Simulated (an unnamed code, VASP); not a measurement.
One calculation of InSe, two programs

```xyz
4
Lattice="5.9830 -2.0953 0.0000 5.9830 2.0953 0.0000 -1.6308 0.0000 4.4085" Properties=species:S:1:pos:R:3 pbc="T T T"
In   10.5698    0.0000    0.0220
In   -0.2346    0.0000    4.3864
Se    6.8506    0.0000    2.8302
Se    3.4846    0.0000    1.5782
```

Change from the starting cell: volume scaled by 1.06, PAW files.

Alike in both runs: task electric field gradients; functional PBEsol; k mesh 7 × 7 × 6; occupations fermi-dirac, width 0.02 eV; no spin polarisation.

|  | VASP | unnamed code |
| --- | --- | --- |
| version | VASP 6.6.1 | unnamed code |
| potentials or method | VASP PAW PBE potentials, release 64 (In_d, Se) | PAW with the unnamed code's default frozen-core files, scalar-relativistic |
| plane-wave cutoff (eV) | 520 | 420 |
| valence electrons in the cell | 38 | 58 |

```tsv
	VASP	unnamed code	unnamed code less VASP
gap on the k mesh at the Fermi level (eV)	0.76	0.76	+0.003
pressure (GPa)	-3.1	-3.1	-0.04
traceless stress, the component that is largest in VASP (GPa)	1.53	1.51	-0.017
rms of the force components (eV/Å)	0.357	0.360	+0.0038
size of Vzz on the site where it differs most (V/Å²)	80.8	83.9	+3.17
```

VASP's potentials were made for PBE, not for PBEsol. Atom by atom the forces differ by 0.008 eV/Å (rms over components). VASP's potentials hold 38 valence electrons a cell and the unnamed code's 58, so a difference there can come from the potentials and not from the codes.

How long it took:

|  | VASP | unnamed code |
| --- | --- | --- |
| wall time | not given | 25 s |
| run on | 1 core | 1 thread |
| processor | AMD EPYC 7R13 (Zen 3) | Arm Neoverse V2 |
| launch command | `mpirun -np 1 vasp_std > vasp.out` | `dft run input.yaml --threads 1 --pin off --max-ram 6144MiB --backend cpu --events-out ev --progress --plain --runs-dir out` |

Each run was timed once on a shared host, so it is rough. A time includes anything else that the run computed. The unnamed code was a development build.
